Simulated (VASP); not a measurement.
Wanted: the native input for a VASP 6.6.1 run.

```yaml
Task: single point
Functional: PBE
Potentials_or_basis: VASP PAW PBE potentials, release 64 (Sn_d, Te, S)
Cutoff: 500 eV
k_mesh: 3 × 3 × 2
Occupations: gaussian, width 0.15 eV
Spin: no spin polarisation
Dipole_correction: no
Further_INCAR_settings: ALGO = Normal; EDIFF = 1e-06; NBANDS = 39
```

The structure of Sn3TeS2 lies in POSCAR:

```
Sn3TeS2
1.0
    5.3171782563      0.0000000000      0.0000000000
    0.0000000000      5.3171782563      0.0000000000
    0.0000000000      0.0000000000      8.6119143094
Sn Te S
3 1 2
Direct
    0.5000000000      0.5000000000      0.1765508055
    0.5000000000      0.5000000000      0.8234491945
    0.5000000000      0.5000000000      0.5000000000
    0.0000000000      0.0000000000      0.0000000000
    0.0000000000      0.5000000000      0.9294202047
    0.5000000000      0.0000000000      0.0705797953
```

The cell was generated, and may not be a known phase.

The input as run:

INCAR

```
ALGO     = Normal         # electronic algorithm
EDIFF    = 1E-6           # SCF threshold, eV
ENCUT    = 500            # plane-wave cutoff, eV
GGA      = PE             # functional
GGA_COMPAT= F            
ISIF     = 2              # what is computed and relaxed
ISMEAR   = 0              # smearing method
LASPH    = T              # aspherical terms in the spheres
LCHARG   = T              # write CHGCAR
LELF     = T              # ELF
LREAL    = F              # projectors in reciprocal space
LVHAR    = T            
LWAVE    = F              # write WAVECAR
NBANDS   = 39             # bands
NELM     = 120            # most SCF steps
PREC     = Accurate       # precision mode
SIGMA    = 0.15           # smearing width, eV
```

KPOINTS

```
k-points
0
Gamma
  3 3 2
```

Potentials or basis: VASP PAW PBE potentials, release 64 (Sn_d, Te, S).

The run is started by

```sh
$ cat potpaw_PBE.64/Sn_d/POTCAR potpaw_PBE.64/Te/POTCAR potpaw_PBE.64/S/POTCAR > POTCAR
$ mpirun -np 1 vasp_std > vasp.out
```

It gave:

```
Pressure               : -0.1 GPa
Largest force          : 0.041 eV/Å
Band gap on the k mesh : zero (bands 30 and 31 overlap by 0.38 eV)
```

Caveat: the k points lie up to 0.39 Å⁻¹ apart; semilocal functionals underestimate gaps, and a narrow one can read as zero; spin-orbit coupling is left out, which moves the levels of the heavy elements.

Run time: 2 min on 1 thread of Intel(R) Xeon(R) Processor (Emerald Rapids), on a shared host, peak memory 0.32 GiB.
